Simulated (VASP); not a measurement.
# GaSb in VASP: a series of runs

Runs on GaSb. Level: PBE+D3(BJ). Tasks: single point.

Program: VASP 6.6.1. These are calculated values, not measurements. Logs are shortened: lines on timing, memory, paths and dates and some standing lists are left out, and cuts for length are marked.

### 1 The cell of the first run

The cell holds a slab with vacuum, 2 atoms: a = 4.023 Å, b = 4.023 Å, c = 28.000 Å, α = 90.00°, β = 90.00°, γ = 120.00°.

### 2 Single point, PBE+D3(BJ)

Contents of INCAR:

```
PREC = Accurate
ENCUT = 400
EDIFF = 1E-6
ISMEAR = 0
SIGMA = 0.01
LREAL = False
LASPH = True
NELM = 120
ALGO = Normal
ISIF = 2
LWAVE = False
LCHARG = True
LDIPOL = True
IDIPOL = 3
DIPOL = 0.5 0.5 0.500
GGA = PE
IVDW = 12
LELF = True
LVHAR = True
LVACPOTAV = True
NBANDS = 16
GGA_COMPAT = False
NELMDL = -8
```

Contents of KPOINTS:

```
regular mesh
0
Gamma
  9 9 1
```

Contents of POSCAR:

```
GaSb
1.0
    4.0230000000      0.0000000000      0.0000000000
   -2.0115000000      3.4840201994      0.0000000000
    0.0000000000      0.0000000000     28.0000000000
Ga Sb
1 1
Direct
    0.3333333333      0.6666666667      0.5026964286
    0.6666666667      0.3333333333      0.4973035714
```

Potentials or basis: VASP PAW PBE potentials, release 64 (Ga_d, Sb).

Run with:

```console
cat potpaw_PBE.64/Ga_d/POTCAR potpaw_PBE.64/Sb/POTCAR > POTCAR
mpirun -np 1 vasp_std > vasp.out
```

OUTCAR:

```text
PREC = Accurate
   ENCUT = 400
   EDIFF = 1E-6
   ISMEAR = 0
   LREAL = False
   LASPH = True
   NELM = 120
   ISIF = 2
   GGA = PE
   IVDW = 12
   NELMDL = -8
 IVDW          = 12

 ion  position               nearest neighbor table
   1  0.333  0.667  0.503-   2 2.33   2 2.33   2 2.33
   2  0.667  0.333  0.497-   1 2.33   1 2.33   1 2.33

  LATTYP: Found a hexagonal cell.
 ALAT       =     4.0230000000
 C/A-ratio  =     6.9599801143

  Lattice vectors:

 A1 = (   4.0230000000,   0.0000000000,   0.0000000000)
 A2 = (  -2.0115000000,   3.4840201994,   0.0000000000)
 A3 = (   0.0000000000,   0.0000000000,  28.0000000000)

Analysis of symmetry for initial positions (statically):
=====================================================================
 Subroutine PRICEL returns:
 Original cell was already a primitive cell.

 Routine SETGRP: Setting up the symmetry group for a
 hexagonal supercell.

 Subroutine GETGRP returns: Found  6 space group operations
 (whereof  6 operations were pure point group operations)
 out of a pool of 24 trial point group operations.

The static configuration has the point symmetry C_3v.

Analysis of symmetry for dynamics (positions and initial velocities):
=====================================================================
 Subroutine PRICEL returns:
 Original cell was already a primitive cell.

 Routine SETGRP: Setting up the symmetry group for a
 hexagonal supercell.

 Subroutine GETGRP returns: Found  6 space group operations
 (whereof  6 operations were pure point group operations)
 out of a pool of 24 trial point group operations.

The dynamic configuration has the point symmetry C_3v.

 Subroutine INISYM returns: Found  6 space group operations
 (whereof  6 operations are pure point group operations),
 and found     1 'primitive' translations

----------------------------------------------------------------------------------------

                                     Primitive cell

  volume of cell :     392.4540

  direct lattice vectors                    reciprocal lattice vectors
     4.023000000  0.000000000  0.000000000     0.248570718  0.143512371  0.000000000
    -2.011500000  3.484020199  0.000000000     0.000000000  0.287024742  0.000000000
     0.000000000  0.000000000 28.000000000     0.000000000  0.000000000  0.035714286

  length of vectors
     4.023000000  4.023000000 28.000000000     0.287024742  0.287024742  0.035714286

  position of ions in fractional coordinates (direct lattice)
     0.333333333  0.666666667  0.502696429
     0.666666667  0.333333333  0.497303571

  ion indices of the primitive-cell ions
   primitive index   ion index
                 1           1
                 2           2

----------------------------------------------------------------------------------------

 KPOINTS: regular mesh

Automatic generation of k-mesh.
 Grid dimensions read from file:
 generate k-points for:    9    9    1

 Generating k-lattice:

  Cartesian coordinates                     Fractional coordinates (reciprocal lattice)
     0.027618969  0.015945819  0.000000000     0.111111111  0.000000000  0.000000000
     0.000000000  0.031891638  0.000000000     0.000000000  0.111111111  0.000000000
     0.000000000  0.000000000  0.035714286     0.000000000  0.000000000  1.000000000

  Length of vectors
     0.031891638  0.031891638  0.035714286

  Shift w.r.t. Gamma in fractional coordinates (k-lattice)
     0.000000000  0.000000000  0.000000000

 Subroutine IBZKPT returns following result:
 ===========================================

 Found     12 irreducible k-points:

 Following reciprocal coordinates:
            Coordinates               Weight
  0.000000  0.000000  0.000000      1.000000
  0.111111  0.000000  0.000000      6.000000
  0.222222 -0.000000  0.000000      6.000000
  0.333333  0.000000  0.000000      6.000000
  0.444444 -0.000000  0.000000      6.000000
  0.111111  0.111111  0.000000      6.000000
  0.222222  0.111111  0.000000     12.000000
  0.333333  0.111111  0.000000     12.000000
  0.444444  0.111111  0.000000      6.000000
  0.222222  0.222222  0.000000      6.000000
  0.333333  0.222222  0.000000     12.000000
  0.333333  0.333333  0.000000      2.000000
   k-points           NKPTS =     12   k-points in BZ     NKDIM =     12   number of bands    NBANDS=     16
   number of dos      NEDOS =    301   number of ions     NIONS =      2
   total plane-waves  NPLWV = 150528
   dimension x,y,z NGX =    28 NGY =   28 NGZ =  192
   dimension x,y,z NGXF=    56 NGYF=   56 NGZF=  384
   ions per type =               1   1
   NGX,Y,Z   is equivalent  to a cutoff of  11.57, 11.57, 11.40 a.u.
   NGXF,Y,Z  is equivalent  to a cutoff of  23.14, 23.14, 22.80 a.u.
 SYSTEM =  unknown system
   PREC   = accura    normal or accurate (medium, high low for compatibility)
   ISTART =      0    job   : 0-new  1-cont  2-samecut
   ICHARG =      2    charge: 1-file 2-atom 10-const
   ISPIN  =      1    spin polarized calculation?
   LNONCOLLINEAR =      F non collinear calculations
   LSORBIT =      F    spin-orbit coupling
   LASPH  =      T    aspherical Exc in radial PAW
   ENCUT  =  400.0 eV  29.40 Ry    5.42 a.u.   6.56  6.56 45.66*2*pi/ulx,y,z
   NELM   =    120;   NELMIN=  2; NELMDL= -8     # of ELM steps
   EDIFF  = 0.1E-05   stopping-criterion for ELM
   LREAL  =      F    real-space projection
   EDIFFG = 0.1E-04   stopping-criterion for IOM
   NSW    =      0    number of steps for IOM
   IBRION =     -1    ionic relax: 0-MD 1-quasi-New 2-CG
   NFREE  =      0    steps in history (QN), initial steepest desc. (CG)
   ISIF   =      2    stress and relaxation
   ISYM   =      2    0-nonsym 1-usesym 2-fastsym
   POTIM  = 0.5000    time-step for ionic-motion
   TEBEG  =    0.0;   TEEND  =   0.0 temperature during run
   PSTRESS=    0.0 pullay stress
   NELECT =      18.0000    total number of electrons
   NUPDOWN=      -1.0000    fix difference up-down
   EMIN   =  10.00;   EMAX   =-10.00  energy-range for DOS
   EFERMI =   0.00;   METHOD = LEGACY
   ISMEAR =     0;   SIGMA  =   0.01  broadening in eV -4-tet -1-fermi 0-gaus
   EFERMI_NEDOS =   21; number of points for ismear=-14 and -15
   IALGO  =     38    algorithm
   IMIX   =      4    mixing-type and parameters
     AMIX     =   0.40;   BMIX     =  1.00
     AMIX_MAG =   1.60;   BMIX_MAG =  1.00
  volume/ion in A,a.u.               =     196.23      1324.21
  Fermi-wavevector in a.u.,A,eV,Ry     =   0.586007  1.107393  4.672297  0.343404
  Thomas-Fermi vector in A             =   1.632320
   LORBIT       =      0    0 simple, 1 ext, 2 COOP (PROOUT), +10 PAW based schemes
   GGA     = PE    functional components
   LHFCALC =     F    Hartree Fock is set to
   AEXX    =    0.0000 exact exchange contribution
   IVDW    =    12    specifies the selected vdW correction
   LEPSILON=     F    determine dielectric tensor
   LRPA    =     F    only Hartree local field effects (RPA)
 non-spin polarized calculation
 Gauss-broadening in eV      SIGMA  =   0.01
  energy-cutoff  :      400.00
  volume of cell :      392.45
 maximum number of plane-waves:      7219
 NGX is ok and might be reduce to    28
   NGX = 13   NGY = 13   NGZ = 91

 number of electron      18.0000017 magnetization

 dipolmoment           0.000000      0.000000     -0.010327 electrons x Angstroem

 Free energy of the ion-electron system (eV)
  ---------------------------------------------------
  ext. energy  EPLUGINS =         0.00000000
  ---------------------------------------------------
  free energy    TOTEN  =        -5.55764950 eV

  energy without entropy =       -5.55764950  energy(sigma->0) =       -5.55764950

 E-fermi :  -3.3863     XC(G=0):  -1.6636

 val. band max:       -3.4689778261   @ k =   0.3333   0.3333   0.0000
 cond. band min:      -1.9734100075   @ k =   0.3333   0.3333   0.0000
 fundamental gap:      1.4955678186
 Fermi energy:        -3.3862609289

 k-point     1 :       0.0000    0.0000    0.0000
  band No.  band energies     occupation
      1     -18.7919      2.00000
      2     -18.7794      2.00000
      3     -18.7794      2.00000
      4     -18.6243      2.00000
      5     -18.6243      2.00000
      6     -14.9663      2.00000
[... 8 lines left out ...]
     15       1.3655      0.00000
     16       1.8096      0.00000

 k-point     2 :       0.1111    0.0000    0.0000
  band No.  band energies     occupation
      1     -18.8062      2.00000
      2     -18.7718      2.00000
      3     -18.7574      2.00000
      4     -18.6267      2.00000
      5     -18.6245      2.00000
      6     -14.8309      2.00000
[... 8 lines left out ...]
     15       1.5197      0.00000
     16       1.9586      0.00000

 k-point     3 :       0.2222   -0.0000    0.0000
  band No.  band energies     occupation
      1     -18.8211      2.00000
      2     -18.7524      2.00000
      3     -18.7244      2.00000
      4     -18.6325      2.00000
      5     -18.6248      2.00000
      6     -14.4273      2.00000
[... 8 lines left out ...]
     15       2.4228      0.00000
     16       2.5740      0.00000

 k-point     4 :       0.3333    0.0000    0.0000
  band No.  band energies     occupation
      1     -18.8327      2.00000
      2     -18.7301      2.00000
      3     -18.6939      2.00000
      4     -18.6388      2.00000
      5     -18.6251      2.00000
      6     -13.7838      2.00000
[... 8 lines left out ...]
     15       3.1699      0.00000
     16       3.3322      0.00000
[... 96 lines left out ...]
 k-point    10 :       0.2222    0.2222    0.0000
  band No.  band energies     occupation
      1     -18.8314      2.00000
      2     -18.7226      2.00000
      3     -18.6846      2.00000
      4     -18.6402      2.00000
      5     -18.6268      2.00000
      6     -13.4134      2.00000
[... 8 lines left out ...]
     15       3.1299      0.00000
     16       3.2160      0.00000

 k-point    11 :       0.3333    0.2222    0.0000
  band No.  band energies     occupation
      1     -18.8340      2.00000
      2     -18.7070      2.00000
      3     -18.6775      2.00000
      4     -18.6425      2.00000
      5     -18.6281      2.00000
      6     -12.7540      2.00000
[... 8 lines left out ...]
     15       4.0528      0.00000
     16       4.2714      0.00000

 k-point    12 :       0.3333    0.3333    0.0000
  band No.  band energies     occupation
      1     -18.8332      2.00000
      2     -18.6980      2.00000
      3     -18.6801      2.00000
      4     -18.6426      2.00000
      5     -18.6293      2.00000
      6     -12.4387      2.00000
[... 8 lines left out ...]
     15       4.1952      0.00000
     16       4.2045      0.00000

------------------------ aborting loop because EDIFF is reached ----------------------------------------

 Edisp (eV)   -0.33959

 E8    (eV) :    -0.1702

  FORCE on cell =-STRESS in cart. coord.  units (eV):
  Direction    XX          YY          ZZ          XY          YZ          ZX
  --------------------------------------------------------------------------------------
  -------------------------------------------------------------------------------------
  Total       9.60053     9.60053     0.02233    -0.00000     0.00000     0.00000
  in kB      39.19377    39.19377     0.09118    -0.00000     0.00000     0.00000
  external pressure =       26.16 kB  Pullay stress =        0.00 kB

 VOLUME and BASIS-vectors are now :
 -----------------------------------------------------------------------------
  energy-cutoff  :      400.00
  volume of cell :      392.45
      direct lattice vectors                 reciprocal lattice vectors
     4.023000000  0.000000000  0.000000000     0.248570718  0.143512371  0.000000000
    -2.011500000  3.484020199  0.000000000     0.000000000  0.287024742  0.000000000
     0.000000000  0.000000000 28.000000000     0.000000000  0.000000000  0.035714286

 POSITION                                       TOTAL-FORCE (eV/Angst)
 -----------------------------------------------------------------------------------
     -0.00000      2.32268     14.07550        -0.000000     -0.000000      0.527317
      2.01150      1.16134     13.92450         0.000000      0.000000     -0.527317
 -----------------------------------------------------------------------------------
    total drift:                                0.000004     -0.000002     -0.000616

  FREE ENERGIE OF THE ION-ELECTRON SYSTEM (eV)
  ---------------------------------------------------
  free  energy   TOTEN  =        -5.8972400616 eV

  energy  without entropy=       -5.8972400616  energy(sigma->0) =       -5.89724006

 vacuum level on the upper side and lower side of the slab         1.274         1.407
```

Wall time 1.9 min (1 thread of Intel Xeon 8481C, shared host); peak memory 0.41 GiB.

What came out:

- Free energy: -5.8972 eV
- Largest force: 0.527 eV/Å
- Band gap on the k mesh: 1.50 eV
- Dispersion energy per atom: -0.170 eV

Forces in eV/Å, atoms in the order of the input:
```
Ga   0.000  0.000  0.527
Sb   0.000  0.000 -0.527
```

Levels at points of the mesh, in eV from the valence-band top:
```tsv
k point	band 5	band 6	band 7	band 8	band 9	band 10	band 11	band 12	band 13	band 14
(0.00, 0.00, 0.00)	-15.16	-11.50	-2.72	-0.40	-0.40	1.83	3.46	4.38	4.38	4.54
```

Caveat: spin-orbit coupling is left out, which moves the levels of the heavy elements.

### 3 Single point, PBE+D3(BJ)

This run uses another cell than the first one.

Contents of INCAR:

```
  PREC = Accurate
  ENCUT = 400
  EDIFF = 1E-6
  ISMEAR = 0
  SIGMA = 0.01
  LREAL = False
  LASPH = True
  NELM = 120
  ALGO = Normal
  ISIF = 2
  LWAVE = False
  LCHARG = False
  LDIPOL = True
  IDIPOL = 3
  DIPOL = 0.5 0.5 0.500
  GGA = PE
  IVDW = 12
  NBANDS = 16
  GGA_COMPAT = False
  NELMDL = -8
```

KPOINTS is that of step 2.

Contents of POSCAR:

```
GaSb
1.0
    4.1900000000      0.0000000000      0.0000000000
   -2.0950000000      3.6286464419      0.0000000000
    0.0000000000      0.0000000000     28.0000000000
Ga Sb
1 1
Direct
    0.3333333333      0.6666666667      0.5080892857
    0.6666666667      0.3333333333      0.4919107143
```

Potentials or basis: VASP PAW PBE potentials, release 64 (Ga_d, Sb).

Run with:

```console
cat potpaw_PBE.64/Ga_d/POTCAR potpaw_PBE.64/Sb/POTCAR > POTCAR
mpirun -np 1 vasp_std > vasp.out
```

OUTCAR:

```text
PREC = Accurate
   ENCUT = 400
   EDIFF = 1E-6
   ISMEAR = 0
   LREAL = False
   LASPH = True
   NELM = 120
   ISIF = 2
   GGA = PE
   IVDW = 12
   NELMDL = -8
 IVDW          = 12

 ion  position               nearest neighbor table
   1  0.333  0.667  0.508-   2 2.46   2 2.46   2 2.46
   2  0.667  0.333  0.492-   1 2.46   1 2.46   1 2.46

  LATTYP: Found a hexagonal cell.
 ALAT       =     4.1900000000
 C/A-ratio  =     6.6825775656

  Lattice vectors:

 A1 = (   4.1900000000,   0.0000000000,   0.0000000000)
 A2 = (  -2.0950000000,   3.6286464419,   0.0000000000)
 A3 = (   0.0000000000,   0.0000000000,  28.0000000000)

Analysis of symmetry for initial positions (statically):
=====================================================================
 Subroutine PRICEL returns:
 Original cell was already a primitive cell.

 Routine SETGRP: Setting up the symmetry group for a
 hexagonal supercell.

 Subroutine GETGRP returns: Found  6 space group operations
 (whereof  6 operations were pure point group operations)
 out of a pool of 24 trial point group operations.

The static configuration has the point symmetry C_3v.

Analysis of symmetry for dynamics (positions and initial velocities):
[... 156 lines left out ...]
 Fermi energy:        -3.5908156642

 k-point     1 :       0.0000    0.0000    0.0000
  band No.  band energies     occupation
      1     -18.5860      2.00000
      2     -18.5305      2.00000
      3     -18.5305      2.00000
      4     -18.4758      2.00000
      5     -18.4758      2.00000
      6     -14.3742      2.00000
[... 205 lines left out ...]
      3     -18.5060      2.00000
      4     -18.4840      2.00000
      5     -18.4667      2.00000
      6     -12.2311      2.00000
[... 8 lines left out ...]
     15       3.4672      0.00000
     16       3.6161      0.00000

------------------------ aborting loop because EDIFF is reached ----------------------------------------

 vacuum level on the upper side and lower side of the slab       (xc-potential included)        -0.192         0.177

 Edisp (eV)   -0.30926

 E8    (eV) :    -0.1549

  FORCE on cell =-STRESS in cart. coord.  units (eV):
  Direction    XX          YY          ZZ          XY          YZ          ZX
  --------------------------------------------------------------------------------------
  -------------------------------------------------------------------------------------
  Total       3.71183     3.71183     0.25214    -0.00000    -0.00000    -0.00000
  in kB      13.96952    13.96952     0.94894    -0.00000    -0.00000    -0.00000
  external pressure =        9.63 kB  Pullay stress =        0.00 kB

 VOLUME and BASIS-vectors are now :
 -----------------------------------------------------------------------------
  energy-cutoff  :      400.00
  volume of cell :      425.71
      direct lattice vectors                 reciprocal lattice vectors
     4.190000000  0.000000000  0.000000000     0.238663484  0.137792427  0.000000000
    -2.095000000  3.628646442  0.000000000     0.000000000  0.275584854  0.000000000
     0.000000000  0.000000000 28.000000000     0.000000000  0.000000000  0.035714286

 POSITION                                       TOTAL-FORCE (eV/Angst)
 -----------------------------------------------------------------------------------
     -0.00000      2.41910     14.22650         0.000000     -0.000000      0.684841
      2.09500      1.20955     13.77350        -0.000000      0.000000     -0.684841
 -----------------------------------------------------------------------------------
    total drift:                               -0.000004      0.000004     -0.000586

  FREE ENERGIE OF THE ION-ELECTRON SYSTEM (eV)
  ---------------------------------------------------
  free  energy   TOTEN  =        -6.6451955824 eV

  energy  without entropy=       -6.6451955824  energy(sigma->0) =       -6.64519558

 vacuum level on the upper side and lower side of the slab         1.041         1.418
```

OSZICAR:

```text
N       E                     dE             d eps       ncg     rms          rms(c)
DAV:   1     0.664077366645E+02    0.66408E+02   -0.62002E+03   480   0.641E+02
DAV:   2    -0.178273058519E+01   -0.68190E+02   -0.66204E+02   480   0.150E+02
DAV:   3    -0.634376037048E+01   -0.45610E+01   -0.45491E+01   496   0.433E+01
[... 17 lines left out ...]
DAV:  21    -0.633591926171E+01   -0.14894E-04   -0.59778E-07   368   0.260E-03    0.105E-03
DAV:  22    -0.633592974328E+01   -0.10482E-04   -0.48798E-07   392   0.190E-03    0.306E-04
DAV:  23    -0.633593140948E+01   -0.16662E-05   -0.22170E-08   400   0.654E-04    0.135E-04
DAV:  24    -0.633593305285E+01   -0.16434E-05   -0.24604E-08   392   0.590E-04    0.375E-05
DAV:  25    -0.633593322221E+01   -0.16936E-06   -0.11379E-09   408   0.337E-04
   1 F= -.66451956E+01 E0= -.66451956E+01  d E =-.267530E-21
```

Run time: 1.7 min. Hardware: 1 thread of Intel Xeon 8481C, shared host; peak memory 0.38 GiB.

What came out:

| Item | Value |
| --- | --- |
| Free energy | -6.6452 eV |
| Largest force | 0.685 eV/Å |
| Band gap on the k mesh | 1.11 eV (least direct gap 1.39 eV) |
| Dispersion energy per atom | -0.155 eV |

Forces in eV/Å, atoms in the order of the input:
```
Ga   0.000  0.000  0.685
Sb   0.000  0.000 -0.685
```

Caveat: spin-orbit coupling is left out, which moves the levels of the heavy elements.

[end of part 1 of 2]

The gap in the log of VASP goes by the Fermi energy; the results here count the filled bands.